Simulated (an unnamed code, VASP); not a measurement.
**One calculation of Al, two programs**

POSCAR

```
Al
1.0
    0.0126498750      2.0239800000      2.0239800000
    2.0239800000      0.0126498750      2.0239800000
    2.0366298750      2.0366298750      0.0000000000
Al
1
Direct
    0.0000000000      0.0000000000      0.0000000000
```

The input INCAR.step1:

```
PREC     = Accurate       # precision mode
ENCUT    = 520            # plane-wave cutoff, eV
ISMEAR   = 0              # smearing method
SIGMA    = 0.15           # smearing width, eV
LREAL    = False          # projectors in reciprocal space
LASPH    = True           # aspherical terms in the spheres
NELM     = 80             # most SCF steps
NBANDS   = 8              # bands
GGA      = PE             # functional
ALGO     = Normal         # electronic algorithm
EDIFF    = 1E-4           # SCF threshold, eV
LWAVE    = True           # write WAVECAR
LCHARG   = False          # write CHGCAR
```

INCAR.step2

```
PREC     = Accurate       # precision mode
ENCUT    = 520            # plane-wave cutoff, eV
EDIFF    = 1E-7           # SCF threshold, eV
ISMEAR   = 0              # smearing method
SIGMA    = 0.15           # smearing width, eV
LREAL    = False          # projectors in reciprocal space
LASPH    = True           # aspherical terms in the spheres
NELM     = 80             # most SCF steps
ALGO     = Normal         # electronic algorithm
ISIF     = 2              # what is computed and relaxed
LWAVE    = False          # write WAVECAR
LCHARG   = False          # write CHGCAR
METAGGA  = R2SCAN         # meta-GGA
LMIXTAU  = True         
NBANDS   = 8              # bands
ISTART   = 1
```

The input KPOINTS:

```
regular mesh
0
Gamma
  20 20 20
```

Input for the unnamed code:

```yaml
crystal:
  lattice:
    - [0.012649875, 2.02398, 2.02398]
    - [2.02398, 0.012649875, 2.02398]
    - [2.036629875, 2.036629875, 0.0]
  atoms:
    - { symbol: Al, position: [0.0, 0.0, 0.0] }
basis:
  ecutwfc: 500
kpoints:
  mp_grid: { grid: [20, 20, 20] }
hamiltonian:
  xc: r2scan
scf:
  occupations: { method: gaussian, width: 0.15 }
output:
  forces: true
  stress: true
  eigenvalues: true
```

Change from the starting cell: strain +0.0125 x Voigt [0, 0, 0, 0, 0, 1], atoms carried along.

Alike in both runs: task single point; functional r2SCAN; k mesh 20 × 20 × 20; occupations gaussian, width 0.15 eV; no spin polarisation.

|  | VASP | unnamed code |
| --- | --- | --- |
| version | VASP 6.6.1 | unnamed code |
| potentials or method | VASP PAW PBE potentials, release 64 (Al) | scalar-relativistic, plane waves, PAW |
| plane-wave cutoff (eV) | 520 | 500 |
| valence electrons in the cell | 3 | 3 |

```csv
,VASP,unnamed code,unnamed code less VASP
gap on the k mesh at the Fermi level (eV),none,none,-
pressure (GPa),-3.8,-3.5,+0.29
"traceless stress, the component that is largest in VASP (GPa)",-0.52,-0.52,-0.004
```

VASP's potentials were made for PBE, not for r2SCAN. A gap of «none» marks a metal or a gap that the smearing closes. The functional is the same, so the differences come from potentials, cutoffs and numerics.

Cost of the runs:

- unnamed code: 16 s of wall time on 1 thread of an Arm Neoverse V1, started by `dft run input.yaml --threads 1 --pin off --max-ram 2560MiB --backend cpu --events-out ev --progress --plain --runs-dir out`.

Each time is that of a single run on a host shared with other jobs, which can slow it. A time includes anything else that the run computed. The unnamed code was a development build. These times show the scale of the cost.
